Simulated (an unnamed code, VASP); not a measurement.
## SnO2 in VASP and in the unnamed code

```
Sn O
1.0
     1.60468    0.92661    4.35753
    -1.60493    0.92664    4.35761
    -0.00011   -1.85306    4.35753
Sn O
1 2
Direct
  0.50000 0.50000 0.49999
  0.24123 0.24119 0.24122
  0.75877 0.75881 0.75878
```

Change from the starting cell: atom 1 moved 0.30 Å; relaxed back.

Alike in both runs: functional r2SCAN; k mesh 12 × 12 × 12; occupations gaussian, width 0.05 eV; no spin polarisation.

The unnamed code relaxed the structure, and its values are those at the end. VASP's run is a single point on that final structure, the one shown.

|  | VASP | unnamed code |
| --- | --- | --- |
| version | VASP 6.6.1 | unnamed code |
| potentials or method | VASP PAW PBE potentials, release 64 (Sn_d, O) | scalar-relativistic, plane waves, PAW |
| plane-wave cutoff (eV) | 520 | 500 |
| valence electrons in the cell | 26 | 26 |

VASP gave:

```
gap on the k mesh at the Fermi level (eV) : 2.44
least direct gap on the mesh (eV)         : 2.47
pressure (GPa)                            : 1.1
rms of the force components (eV/Å)        : 0.040
```

Question: Which values does the unnamed code return?

Answer: gap on the k mesh at the Fermi level (eV): 2.44; least direct gap on the mesh (eV): 2.47; pressure (GPa): 0.0; rms of the force components (eV/Å): 0.000.

VASP's potentials were made for PBE, not for r2SCAN. The functional is the same, so the differences come from potentials, cutoffs and numerics.

Time and hardware:

|  | VASP | unnamed code |
| --- | --- | --- |
| wall time | not given | 170 s |
| run on | 1 core | 2 threads |
| processor | virtual AMD Turin | Intel Xeon 6975P-C (Granite Rapids) |
| launch command | `mpirun -np 1 vasp_std > vasp.out` | `dft run input.yaml --threads 2 --pin off --max-ram 5120MiB --backend cpu --events-out ev --progress --plain --runs-dir out` |

Each run was timed once on a shared host, so it is rough. The unnamed code's time covers its whole relaxation, of 7 steps. The unnamed code was a development build.
